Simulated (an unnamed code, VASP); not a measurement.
SnH2 in VASP and in the unnamed code

INCAR

```
SYSTEM = SnH2
ALGO     = Normal         ! electronic algorithm
EDIFF    = 1E-7           ! SCF threshold, eV
EDIFFG   = -0.05          ! ionic threshold
ENCUT    = 1230           ! plane-wave cutoff, eV
GGA      = PE             ! functional
GGA_COMPAT= .False.      
IBRION   = 2              ! ionic algorithm
ISIF     = 3              ! what is computed and relaxed
ISMEAR   = 0              ! smearing method
LASPH    = .True.         ! aspherical terms in the spheres
LCHARG   = .False.        ! write CHGCAR
LREAL    = .False.        ! projectors in reciprocal space
LWAVE    = .False.        ! write WAVECAR
NELM     = 120            ! most SCF steps
NELMIN   = 4            
NSW      = 80             ! ionic steps
PREC     = Accurate       ! precision mode
SIGMA    = 0.1            ! smearing width, eV
```

Contents of KPOINTS:

```
k-points
0
Gamma
  8 8 8
  0 0 0
```

Contents of POSCAR:

```
SnH2
1.0
    0.0000000000      2.1794425878      2.1794425878
    2.1794425878      0.0000000000      2.1794425878
    2.1794425878      2.1794425878      0.0000000000
Sn H
1 2
Direct
    0.0000000000      0.0000000000      0.0000000000
    0.7500000000      0.7500000000      0.7500000000
    0.2500000000      0.2500000000      0.2500000000
```

Input for the unnamed code:

```yaml
crystal:
  lattice:
    - [0.0, 2.1794425878, 2.1794425878]
    - [2.1794425878, 0.0, 2.1794425878]
    - [2.1794425878, 2.1794425878, 0.0]
  atoms:
    - { symbol: Sn, position: [0.0, 0.0, 0.0] }
    - { symbol: H, position: [0.75, 0.75, 0.75] }
    - { symbol: H, position: [0.25, 0.25, 0.25] }
basis:
  ecutwfc: 420
kpoints:
  mp_grid: { grid: [8, 8, 8] }
hamiltonian:
  xc: pbe
scf:
  occupations: { method: gaussian, width: 0.1 }
output:
  forces: true
  stress: true
  eigenvalues: true
relax:
  adjacent_minimum: "off"
  f_tol: 0.05
  max_steps: 60
  cell: { stress_tol: 0.5 }
```

Alike in both runs: task relaxation of cell and atoms; functional PBE; k mesh 8 × 8 × 8; occupations gaussian, width 0.1 eV; no spin polarisation.

|  | VASP | unnamed code |
| --- | --- | --- |
| version | VASP 6.6.1 | unnamed code |
| potentials or method | VASP PAW PBE potentials, release 64 (Sn_d, H_h), cutoff 1230 eV | scalar-relativistic, plane waves, PAW |
| valence electrons in the cell | 16 | 16 |

|  | VASP | unnamed code | unnamed code less VASP |
| --- | --- | --- | --- |
| gap on the k mesh at the Fermi level, each at its own relaxed structure (eV) | none | none | - |
| relaxed volume (Å³/atom) | 12.59 | 12.73 | +0.138 |
| relaxed length of the cell vector where the two differ most in proportion (Å) | 3.766 | 3.780 | +0.0137 |

A gap of «none» marks a metal or a gap that the smearing closes.

Noted on VASP's run: the volume moved by over 15 %.

Cost of the runs:

- unnamed code: 5 s of wall time on 1 thread (processor not recorded), started by `dft run input.yaml --threads 1 --pin off --max-ram 1331MiB --backend cpu --events-out ev --progress --plain --runs-dir out`.

Each time is that of a single run on a host shared with other jobs, which can slow it. The unnamed code's time covers its whole relaxation, of 10 steps. The unnamed code was a development build.
